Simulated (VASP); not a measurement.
Input of a VASP 6.6.1 run:

INCAR

```
  PREC = Accurate
  ENCUT = 400
  EDIFF = 1E-6
  ISMEAR = 0
  SIGMA = 0.1
  LREAL = F
  LASPH = T
  NELM = 120
  ALGO = Normal
  ISIF = 2
  LWAVE = F
  LCHARG = F
  LDIPOL = T
  IDIPOL = 3
  DIPOL = 0.5 0.5 0.287
  GGA = PE
  NBANDS = 19
  GGA_COMPAT = F
  NELMDL = -8
```

The input KPOINTS:

```
Automatic mesh
0
Gamma
  6 6 1
```

File POSCAR:

```
Zr
1.0
    2.9985182682      0.0000000000      0.0000000000
    0.0000000000      2.9985182682      0.0000000000
    0.0000000000      0.0000000000     26.1151813939
Zr
2
Direct
    0.5000000000      1.0000000000      0.2457548755
    0.0000000000      0.5000000000      0.3286236737
```

Potentials or basis: VASP PAW PBE potentials, release 64 (Zr_sv).

The run is started by

```console
$ cat potpaw_PBE.64/Zr_sv/POTCAR > POTCAR
$ mpirun -np 1 vasp_std > vasp.out
```

**Question.** What does it give for the band gap on the k mesh?

**Answer.** Zero (bands 12 and 13 overlap by 0.39 eV).

**Question.** Estimate the largest force.

**Answer.** 0.006 eV/Å.

Forces on the atoms (eV/Å):
```
Zr   0.000  0.000 -0.006
Zr   0.000  0.000  0.006
```

Cost: the PBE single point behind this (2 atoms in its input) took 61 s of wall time on one MPI rank of Intel Xeon 8481C. The host was shared with other jobs.
